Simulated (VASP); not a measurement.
Cs3Pr:

```
Cs Pr
1.0
     0.00000    4.54611    4.54611
     4.54611    0.00000    4.54611
     4.54611    4.54611    0.00000
Cs Pr
3 1
Direct
  0.75000 0.75000 0.75000
  0.25000 0.25000 0.25000
  0.50000 0.50000 0.50000
  0.00000 0.00000 0.00000
```

The cell was generated, and may not be a known phase.

| Property | Result |
| --- | --- |
| Program | VASP 6.6.1 |
| Task | relaxation of cell and atoms |
| Functional | PBE |
| Potentials or basis | VASP PAW PBE potentials, release 64 (Cs_sv, Pr_3), 4f in core |
| Cutoff | 500 eV |
| k mesh | 4 × 4 × 4 |
| Occupations | gaussian, width 0.2 eV |
| Spin | no spin polarisation |

At the start: pressure 3.8 GPa; volume 46.98 Å³/atom.

Q: How do energy, volume and symmetry change on relaxing?

A: Over 4 steps the energy falls by 260.3 meV/atom and the volume is 76.67 Å³/atom (+63.2 %); space group Fm-3m (No. 225, to 0.1 Å) before and after.

The path:
| step | energy change (eV) | largest force (eV/Å) | pressure (GPa) | volume (Å³) |
| --- | --- | --- | --- | --- |
| 1 | 0.0000 | 0.0000 | 3.79 | 187.91 |
| 2 | -0.5689 | 0.0000 | 2.08 | 219.77 |
| 3 | -1.0140 | 0.0000 | 0.36 | 285.26 |
| 4 | -1.0411 | 0.0000 | 0.06 | 306.69 |

Final structure:
```
Cs Pr
1.0
     0.00000    5.35247    5.35247
     5.35247    0.00000    5.35247
     5.35247    5.35247    0.00000
Cs Pr
3 1
Direct
  0.75000 0.75000 0.75000
  0.25000 0.25000 0.25000
  0.50000 0.50000 0.50000
  0.00000 0.00000 0.00000
```

Caveat: the volume moved by over 15 % at a fixed basis, so the end points are rough.

Cost: the PBE cell relaxation behind this (4 atoms in its input) took 3 min on one MPI rank of Intel Xeon Platinum 8488C (Sapphire Rapids). The command was `mpirun -np 1 vasp_std > vasp.out`. The host was shared, so the time is rough.
